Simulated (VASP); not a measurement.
The system is Sc2SiSe.

```
CELL_PARAMETERS angstrom
1.75256 1.01184 6.18384
-1.75256 1.01184 6.18384
0.00000 -2.02369 6.18384
ATOMIC_POSITIONS crystal
Sc 0.23263 0.23263 0.23263
Sc 0.76737 0.76737 0.76737
Si 0.50000 0.50000 0.50000
Se 0.00000 0.00000 0.00000
```

The cell was generated, and may not be a known phase.

| Property | Result |
| --- | --- |
| Program | VASP 6.6.1 |
| Task | relaxation of cell and atoms |
| Functional | PBE |
| Potentials or basis | VASP PAW PBE potentials, release 64 (Sc_sv, Si, Se) |
| Cutoff | 600 eV |
| k mesh | 6 × 6 × 6 |
| Occupations | gaussian, width 0.1 eV |
| Spin | no spin polarisation |

At the start: pressure 37.0 GPa; volume 16.45 Å³/atom.

Task: Where does the relaxation end?

Result: Over 10 steps the energy falls by 700.1 meV/atom and the volume is 20.69 Å³/atom (+25.8 %); space group R-3m (No. 166, to 0.1 Å) before and after.

The path:
```
step  energy change (eV)  largest force (eV/Å)  pressure (GPa)  volume (Å³)
   1              0.0000                5.7210           37.02        65.80
   2             -1.4290                0.7443          -12.74       109.01
   3             -2.6848                0.6663           -2.71        87.03
   4             -2.6889                0.7586           -2.01        86.23
   5             -2.6892                0.8133           -1.60        85.79
   6             -2.7676                0.5114           -0.39        83.78
   7             -2.7946                0.1537            1.23        81.60
   8             -2.7949                0.1824            1.09        81.77
   9             -2.7993                0.0520           -0.49        83.19
  10             -2.8003                0.0167           -0.04        82.76
```

Final structure:
```xyz
4
Lattice="1.9261 1.1120 6.4399 -1.9261 1.1120 6.4399 0.0000 -2.2241 6.4399" Properties=species:S:1:pos:R:3 pbc="T T T"
Sc    0.0000    0.0000    4.7440
Sc    0.0000    0.0000   14.5757
Si    0.0000    0.0000    9.6598
Se    0.0000    0.0000    0.0000
```

Caveat: the volume moved by over 15 % at a fixed basis, so the end points are rough.

The PBE cell relaxation behind this (4 atoms in its input) took 11 min of wall time on one MPI rank of Intel Xeon 6975P-C (Granite Rapids). The command was `mpirun -np 1 vasp_std > vasp.out`. The host was shared with other jobs.
